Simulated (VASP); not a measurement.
A run of VASP 6.6.1 is set up as follows.

File INCAR:

```
ALGO = Normal
EDIFF = 1E-6
ENCUT = 520
GGA = PE
ISIF = 2
ISMEAR = 0
LASPH = True
LCHARG = False
LREAL = False
LWAVE = False
NBANDS = 26
NELM = 60
PREC = Accurate
SIGMA = 0.02
```

The input KPOINTS:

```
k-points
0
Gamma
  6 6 6
```

File POSCAR:

```
LiZnCl3
1.0
    4.9384417051      0.0000000000      0.0000000000
    0.0000000000      4.9384417051      0.0000000000
    0.0000000000      0.0000000000      4.9384417051
Li Zn Cl
1 1 3
Direct
    0.5000000000      0.5000000000      0.5000000000
    0.0000000000      0.0000000000      0.0000000000
    0.5000000000      0.0000000000      0.0000000000
    0.0000000000      0.5000000000      0.0000000000
    0.0000000000      0.0000000000      0.5000000000
```

Potentials or basis: VASP PAW PBE potentials, release 64 (Li_sv, Zn, Cl).

The run is started by

```sh
$ cat potpaw_PBE.64/Li_sv/POTCAR potpaw_PBE.64/Zn/POTCAR potpaw_PBE.64/Cl/POTCAR > POTCAR
$ mpirun -np 1 vasp_std > vasp.out
```

(1) Estimate the band gap on the k mesh.

Answers

(1) 1.53 eV (least direct gap 2.10 eV).

Timing: the PBE single point behind this (5 atoms in its input) took 30 s of wall time on one MPI rank of Intel Xeon 8481C. The host was shared with other jobs, which can slow a run.
